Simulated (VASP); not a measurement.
C, 4 atoms in the cell. The structure is cubic, space group Fd-3m (No. 227). The conventional cell has a = 3.567 Å, b = 3.567 Å, c = 3.567 Å, α = 90.00°, β = 90.00°, γ = 90.00°. C (site symmetry -43m) has 4 C at 1.54 Å within 2.1 Å. 

```yaml
Program: VASP 6.6.1
Task: single point
Functional: PBE
Potentials_or_basis: VASP PAW PBE potentials, release 64 (C)
Cutoff: 520 eV
k_mesh: 12 × 12 × 10
Occupations: gaussian, width 0.05 eV
Spin: no spin polarisation
Dipole_correction: no
Further_INCAR_settings: ALGO = Normal; EDIFF = 1e-07; NBANDS = 16; ISYM = 0
```

Potentials or basis: VASP PAW PBE potentials, release 64 (C).

Command:

```sh
$ cat potpaw_PBE.64/C/POTCAR > POTCAR
$ mpirun -np 1 vasp_std > vasp.out
```

Hardware: 1 thread of Intel Xeon 8481C, on a shared host.

Task: Estimate the wall time of this run.

Result: It took 5.4 min on 1 thread of Intel Xeon 8481C (shared host), peak memory 0.28 GiB. Counts: scf iterations 12, k points 724.
